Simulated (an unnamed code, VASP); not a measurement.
**One calculation of CuI, two programs**

```xyz
4
Lattice="3.5037 -3.5932 0.0000 3.5037 3.5932 0.0000 0.0000 0.0000 4.3220" Properties=species:S:1:pos:R:3 pbc="T T T"
Cu    3.5037    0.5979    3.2415
Cu    3.5037   -0.5979    1.0805
I     3.5037   -1.9974    3.2415
I     3.5037    1.9974    1.0805
```

Alike in both runs: task single point; functional PBE-based screened hybrid with a share of 0.35 of exact exchange and HFSCREEN = 0.2078; k mesh 2 × 2 × 4; no spin polarisation.

|  | VASP | unnamed code |
| --- | --- | --- |
| version | VASP 6.6.1 | unnamed code |
| potentials or method | VASP PAW PBE potentials, release 64 (Cu, I) | plane waves |
| plane-wave cutoff (eV) | 520 | 420 |
| occupations | gaussian, width 0.01 eV | fixed |
| valence electrons in the cell | 36 | 72 |

```csv
,VASP,unnamed code,unnamed code less VASP
gap on the k mesh at the Fermi level (eV),2.70,2.76,+0.058
pressure (GPa),2.0,2.4,+0.32
"traceless stress, the component that is largest in VASP (GPa)",0.91,0.83,-0.078
rms of the force components (eV/Å),0.096,0.095,-0.0013
```

VASP's potentials were made for PBE, not for PBE-based screened hybrid. Atom by atom the forces differ by 0.003 eV/Å (rms over components). VASP's potentials hold 36 valence electrons a cell and the unnamed code's 72, so a difference there can come from the potentials and not from the codes. The unnamed code's warnings: stress exchange threshold loose, stress scf threshold loose.

The k mesh is coarse, so the values compare programs but aren't converged. Spin-orbit coupling is off throughout.

How long it took:

|  | VASP | unnamed code |
| --- | --- | --- |
| wall time | not given | 16 s |
| run on | 1 core | 4 threads |
| processor | AMD EPYC 7571 | Arm Neoverse V1 |
| launch command | `mpirun -np 1 vasp_std > vasp.out` | `dft run input.yaml --threads 4 --pin off --max-ram 4608MiB --backend cpu --events-out ev --progress --plain --runs-dir out` |

Each run was timed once on a host shared with other jobs, which can slow it. A run may also have computed things that aren't shown. The unnamed code was a development build.
